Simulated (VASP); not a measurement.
Input of a VASP 6.6.1 run:

Contents of INCAR:

```
ALGO = Normal ; DIPOL = 0.5 0.5 0.293
EDIFF = 1E-6 ; ENCUT = 400
GGA = PE ; GGA_COMPAT = F
IDIPOL = 3 ; ISIF = 2
ISMEAR = 0 ; LASPH = T
LCHARG = F ; LDIPOL = T
LREAL = F ; LWAVE = F
NBANDS = 42 ; NELM = 120
NELMDL = -8 ; PREC = Accurate
SIGMA = 0.1
```

KPOINTS

```
k-points
0
Gamma
  6 6 1
```

The input POSCAR:

```
Ta
1.0
    4.6937283341      0.0000000000      0.0000000000
   -2.3468641670      4.0648879758      0.0000000000
    0.0000000000      0.0000000000     21.4881921123
Ta
6
Direct
    0.6666666667      0.3333333333      0.1861487453
    0.3333333333      0.6666666667      0.2307361763
    0.0000000000      0.0000000000      0.2753236074
    0.6666666667      0.3333333333      0.3164374187
    0.3333333333      0.6666666667      0.3553085563
    0.0000000000      0.0000000000      0.3950165778
```

Potentials or basis: VASP PAW PBE potentials, release 64 (Ta_pv).

Run with:

```bash
$ cat potpaw_PBE.64/Ta_pv/POTCAR > POTCAR
$ mpirun -np 1 vasp_std > vasp.out
```

(1) What does it give for the largest force?

Answers

(1) 1.909 eV/Å.

Time and hardware: the PBE single point behind this (6 atoms in its input) needed 5 min on one MPI rank of Intel Xeon 8481C. The host was shared with other jobs, which can slow a run.
